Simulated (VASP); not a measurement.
# Ta2NbN3 (P6/mmm) in VASP: a series of runs

Ta2NbN3 is run at these levels: PBE; tasks: single point, relaxation of cell and atoms.

Everything below comes from runs of VASP 6.6.1. Logs are shortened: lines on timing, memory, paths and dates and some standing lists are left out, and cuts for length are marked.

### Step 1. The cell of the first run

It takes space group P6/mmm (No. 191, hexagonal). Conventional cell: a = 4.133 Å, b = 4.133 Å, c = 7.876 Å, α = 90.00°, β = 90.00°, γ = 120.00°. Ta (site symmetry 6mm) has 1 Ta at 2.24 Å and 1 Nb at 2.82 Å within 3.0 Å. Within 2.7 Å of Nb (site symmetry 6/mmm) lie 6 N at 2.07 Å. Within 2.7 Å of N (site symmetry mmm) lie 4 N at 2.07 Å and 2 Nb at 2.07 Å.

The cell was generated, and may not be a known phase.

### Step 2. Single point, PBE

Input file INCAR:

```
  ALGO = Normal
  EDIFF = 1E-6
  ENCUT = 600
  GGA = PE
  GGA_COMPAT = F
  ISIF = 2
  ISMEAR = 0
  LASPH = T
  LCHARG = F
  LREAL = F
  LWAVE = F
  NBANDS = 34
  NELM = 120
  PREC = Accurate
  SIGMA = 0.15
```

Input file KPOINTS:

```
k-points
0
Gamma
  4 4 2
```

Input file POSCAR:

```
Ta2NbN3
1.0
    4.1327192773      0.0000000032      0.0000000000
   -2.0663596414      3.5790398792      0.0000000000
    0.0000000000      0.0000000000      7.8757826776
Ta Nb N
2 1 3
Direct
    0.0000000000      0.0000000000      0.1419281000
    0.0000000000      0.0000000000      0.8580719000
    0.0000000000      0.0000000000      0.5000000000
    0.5000000000      0.0000000000      0.5000000000
    0.0000000000      0.5000000000      0.5000000000
    0.5000000000      0.5000000000      0.5000000000
```

Potentials or basis: VASP PAW PBE potentials, release 64 (Ta_pv, Nb_sv, N).

The run is started by

```
$ cat potpaw_PBE.64/Ta_pv/POTCAR potpaw_PBE.64/Nb_sv/POTCAR potpaw_PBE.64/N/POTCAR > POTCAR
$ mpirun -np 1 vasp_std > vasp.out
```

OUTCAR:

```text
EDIFF = 1E-6
   ENCUT = 600
   GGA = PE
   ISIF = 2
   ISMEAR = 0
   LASPH = T
   LREAL = F
   NELM = 120
   PREC = Accurate

 ion  position               nearest neighbor table
   1  0.000  0.000  0.142-   2 2.24   3 2.82
   2  0.000  0.000  0.858-   1 2.24   3 2.82
   3  0.000  0.000  0.500-   5 2.07   5 2.07   6 2.07   6 2.07   4 2.07   4 2.07   1 2.82   2 2.82

   4  0.500  0.000  0.500-   3 2.07   3 2.07
   5  0.000  0.500  0.500-   3 2.07   3 2.07
   6  0.500  0.500  0.500-   3 2.07   3 2.07

  LATTYP: Found a hexagonal cell.
 ALAT       =     4.1327192773
 C/A-ratio  =     1.9057144096

  Lattice vectors:

 A1 = (   4.1327192773,   0.0000000032,   0.0000000000)
 A2 = (  -2.0663596414,   3.5790398792,   0.0000000000)
 A3 = (   0.0000000000,   0.0000000000,   7.8757826776)

Analysis of symmetry for initial positions (statically):
=====================================================================
 Subroutine PRICEL returns:
 Original cell was already a primitive cell.

 Routine SETGRP: Setting up the symmetry group for a
 hexagonal supercell.

 Subroutine GETGRP returns: Found 24 space group operations
 (whereof 24 operations were pure point group operations)
 out of a pool of 24 trial point group operations.

The static configuration has the point symmetry D_6h.

Analysis of symmetry for dynamics (positions and initial velocities):
=====================================================================
 Subroutine PRICEL returns:
 Original cell was already a primitive cell.

 Routine SETGRP: Setting up the symmetry group for a
 hexagonal supercell.

 Subroutine GETGRP returns: Found 24 space group operations
 (whereof 24 operations were pure point group operations)
 out of a pool of 24 trial point group operations.

The dynamic configuration has the point symmetry D_6h.

 Subroutine INISYM returns: Found 24 space group operations
 (whereof 24 operations are pure point group operations),
 and found     1 'primitive' translations

----------------------------------------------------------------------------------------

                                     Primitive cell

  volume of cell :     116.4920
[... 77 lines left out ...]
   LASPH  =      T    aspherical Exc in radial PAW
   ENCUT  =  600.0 eV  44.10 Ry    6.64 a.u.   8.25  8.25 15.73*2*pi/ulx,y,z
   NELM   =    120;   NELMIN=  2; NELMDL= -5     # of ELM steps
   EDIFF  = 0.1E-05   stopping-criterion for ELM
   LREAL  =      F    real-space projection
   EDIFFG = 0.1E-04   stopping-criterion for IOM
   NSW    =      0    number of steps for IOM
   IBRION =     -1    ionic relax: 0-MD 1-quasi-New 2-CG
   NFREE  =      0    steps in history (QN), initial steepest desc. (CG)
   ISIF   =      2    stress and relaxation
   ISYM   =      2    0-nonsym 1-usesym 2-fastsym
   POTIM  = 0.5000    time-step for ionic-motion
   TEBEG  =    0.0;   TEEND  =   0.0 temperature during run
   PSTRESS=    0.0 pullay stress
   NELECT =      50.0000    total number of electrons
   NUPDOWN=      -1.0000    fix difference up-down
   EMIN   =  10.00;   EMAX   =-10.00  energy-range for DOS
   EFERMI =   0.00;   METHOD = LEGACY
   ISMEAR =     0;   SIGMA  =   0.15  broadening in eV -4-tet -1-fermi 0-gaus
   EFERMI_NEDOS =   21; number of points for ismear=-14 and -15
   IALGO  =     38    algorithm
   IMIX   =      4    mixing-type and parameters
     AMIX     =   0.40;   BMIX     =  1.00
     AMIX_MAG =   1.60;   BMIX_MAG =  1.00
  volume/ion in A,a.u.               =      19.42       131.02
  Fermi-wavevector in a.u.,A,eV,Ry     =   1.234903  2.333628 20.748680  1.524985
  Thomas-Fermi vector in A             =   2.369574
   LORBIT       =      0    0 simple, 1 ext, 2 COOP (PROOUT), +10 PAW based schemes
   GGA     = PE    functional components
   LHFCALC =     F    Hartree Fock is set to
   AEXX    =    0.0000 exact exchange contribution
   IVDW    =     0    specifies the selected vdW correction
   LEPSILON=     F    determine dielectric tensor
   LRPA    =     F    only Hartree local field effects (RPA)
 non-spin polarized calculation
 Gauss-broadening in eV      SIGMA  =   0.15
  energy-cutoff  :      600.00
  volume of cell :      116.49
 maximum number of plane-waves:      3913
 NGX is ok and might be reduce to    36

 number of electron      50.0000002 magnetization

 Free energy of the ion-electron system (eV)
  ---------------------------------------------------
  ext. energy  EPLUGINS =         0.00000000
  ---------------------------------------------------
  free energy    TOTEN  =       -46.03500428 eV

  energy without entropy =      -45.96168426  energy(sigma->0) =      -45.99834427

 E-fermi :   3.2789     XC(G=0):  -9.9279

 val. band max:        3.2676505611   @ k =   0.0000   0.0000   0.0000
 cond. band min:       3.3255969169   @ k =   0.0000   0.0000   0.5000
 fundamental gap:      0.0579463558
 Fermi energy:         3.2788564147

 k-point     1 :       0.0000    0.0000    0.0000
  band No.  band energies     occupation
      1     -51.3466      2.00000
      2     -32.2914      2.00000
      3     -31.5972      2.00000
      4     -31.5972      2.00000
      5     -31.2292      2.00000
      6     -31.2292      2.00000
[... 285 lines left out ...]
     33       6.3694      0.00000
     34       6.4514      0.00000

------------------------ aborting loop because EDIFF is reached ----------------------------------------

  FORCE on cell =-STRESS in cart. coord.  units (eV):
  Direction    XX          YY          ZZ          XY          YZ          ZX
  --------------------------------------------------------------------------------------
  -------------------------------------------------------------------------------------
  Total       -0.1076449     -0.1076449      0.2443221     -0.0000000      0.0000000     -0.0000000
  in kB       -1.4804976     -1.4804976      3.3602926     -0.0000000      0.0000000     -0.0000000
  external PRESSURE =       0.1330991 kB  Pullay stress =       0.0000000 kB

 VOLUME and BASIS-vectors are now :
 -----------------------------------------------------------------------------
  energy-cutoff  :      600.00
  volume of cell :      116.49
      direct lattice vectors                 reciprocal lattice vectors
     4.132719277  0.000000003  0.000000000     0.241971432  0.139702271  0.000000000
    -2.066359641  3.579039879  0.000000000    -0.000000000  0.279404542  0.000000000
     0.000000000  0.000000000  7.875782678     0.000000000  0.000000000  0.126971508

 POSITION                                       TOTAL-FORCE (eV/Angst)
 -----------------------------------------------------------------------------------
      0.00000      0.00000      1.11779         0.000000     -0.000000      0.127951
      0.00000      0.00000      6.75799         0.000000      0.000000     -0.127951
      0.00000      0.00000      3.93789        -0.000000      0.000000      0.000000
      2.06636      0.00000      3.93789        -0.000000      0.000000      0.000000
     -1.03318      1.78952      3.93789        -0.000000      0.000000      0.000000
      1.03318      1.78952      3.93789        -0.000000      0.000000      0.000000
 -----------------------------------------------------------------------------------
    total drift:                               -0.000000     -0.000000      0.000000

  FREE ENERGIE OF THE ION-ELECTRON SYSTEM (eV)
  ---------------------------------------------------
  free  energy   TOTEN  =       -46.0350042775 eV

  energy  without entropy=      -45.9616842616  energy(sigma->0) =      -45.99834427
```

Run time: 90 s. Hardware: 1 thread of AMD EPYC (Zen 3), shared host; peak memory 0.25 GiB.

What came out:

- Free energy: -46.0350 eV
- Pressure: 0.0 GPa
- Largest force: 0.128 eV/Å
- Band gap on the k mesh: zero (bands 25 and 26 overlap by 0.10 eV)

Forces on the atoms (eV/Å):
```
Ta   0.000  0.000  0.128
Ta   0.000  0.000 -0.128
Nb   0.000  0.000  0.000
N    0.000  0.000  0.000
N    0.000  0.000  0.000
N    0.000  0.000  0.000
```

Caveat: the k points lie up to 0.44 Å⁻¹ apart; spin-orbit coupling is left out, which moves the levels of the heavy elements.

### Step 3. Relaxation of cell and atoms, PBE

This run uses another cell than the first one, of 13.42 Å³/atom.

Input file INCAR:

```
SYSTEM = Ta2NbN3
PREC = Accurate ; ENCUT = 600
EDIFF = 1E-7 ; ISMEAR = 0
SIGMA = 0.15 ; LREAL = .False.
LASPH = .True. ; NELM = 120
ALGO = Normal ; ISIF = 3
LWAVE = .False. ; LCHARG = .False.
GGA = PE ; IBRION = 2
NSW = 36 ; EDIFFG = -0.08
GGA_COMPAT = .False. ; NELMIN = 4
```

Input file KPOINTS:

```
regular mesh
0
Gamma
  3 3 3
  0 0 0
```

Input file POSCAR:

```
Ta2NbN3
1.0
    4.9681850400      0.0000000000      0.0000000000
   -2.4840925200      4.3025744600      0.0000000000
    0.0000000000      0.0000000000      3.7662990100
Ta Nb N
2 1 3
Direct
    0.6666666700      0.3333333300      0.0000000000
    0.3333333300      0.6666666700      0.0000000000
    0.0000000000      0.0000000000      0.0000000000
    0.0000000000      0.5000000000      0.5000000000
    0.5000000000      0.5000000000      0.5000000000
    0.5000000000      0.0000000000      0.5000000000
```

Potentials or basis: VASP PAW PBE potentials, release 64 (Ta_pv, Nb_sv, N).

The run is started by

```
$ cat potpaw_PBE.64/Ta_pv/POTCAR potpaw_PBE.64/Nb_sv/POTCAR potpaw_PBE.64/N/POTCAR > POTCAR
$ mpirun -np 1 vasp_std > vasp.out
```

Run time: 4.1 min. Hardware: 1 thread of Intel Xeon 8481C, shared host; peak memory 0.24 GiB.

Results (log left out):

| Item | Value |
| --- | --- |
| Free energy | -60.4977 eV |
| Relaxed volume | 12.27 Å³/atom |
| Relaxed cell | a = 5.431 Å, b = 5.431 Å, c = 2.883 Å, α = 90.00°, β = 90.00°, γ = 120.00° |
| Space group after relaxing (to 0.1 Å) | P6/mmm (No. 191) |
| Energy gained by relaxing | 1008.0 meV/atom |
| Ionic steps | 9 |
| Pressure after relaxing | -0.1 GPa |
| Band gap on the k mesh | zero (bands 25 and 26 overlap by 0.91 eV) |

Stress tensor (GPa, compression positive):
```
 0.22  0.00  0.00
 0.00  0.22  0.00
 0.00  0.00 -0.60
```

Step by step:
```tsv
step	energy change (eV)	largest force (eV/Å)	pressure (GPa)	volume (Å³)
1	0.0000	0.0000	-16.87	80.51
2	-4.4531	0.0000	54.28	63.05
3	-4.9296	0.0000	30.73	66.12
4	-4.6533	0.0000	1.24	76.80
5	-5.9287	0.0000	12.08	70.82
6	-5.9257	0.0000	10.93	71.23
7	-5.9287	0.0000	11.38	71.07
8	-5.7850	0.0000	-13.68	77.67
9	-6.0483	0.0000	-0.05	73.65
```

Final structure:
```
Ta Nb N
1.0
     5.43131    0.00000    0.00000
    -2.71566    4.70365    0.00000
     0.00000    0.00000    2.88273
Ta Nb N
2 1 3
Cartesian
  2.7157 1.5679 0.0000
  0.0000 3.1358 0.0000
  0.0000 0.0000 0.0000
  -1.3578 2.3518 1.4414
  1.3578 2.3518 1.4414
  2.7157 0.0000 1.4414
```

Levels at points of the mesh, in eV from the Fermi level:
| k point | band 22 | band 23 | band 24 | band 25 | band 26 | band 27 | band 28 | band 29 |
| --- | --- | --- | --- | --- | --- | --- | --- | --- |
| (0.00, 0.00, 0.00) | -2.64 | -2.53 | -1.96 | -0.95 | -0.95 | 1.27 | 1.68 | 1.68 |

Caveat: the k points lie up to 0.73 Å⁻¹ apart in the final cell, too coarse for converged energies and pressures of a metal; a cell axis changed by over 15 % at a fixed basis, so the end point is rough; spin-orbit coupling is left out, which moves the levels of the heavy elements.

The gap in the log of VASP goes by the Fermi energy; the results here count the filled bands.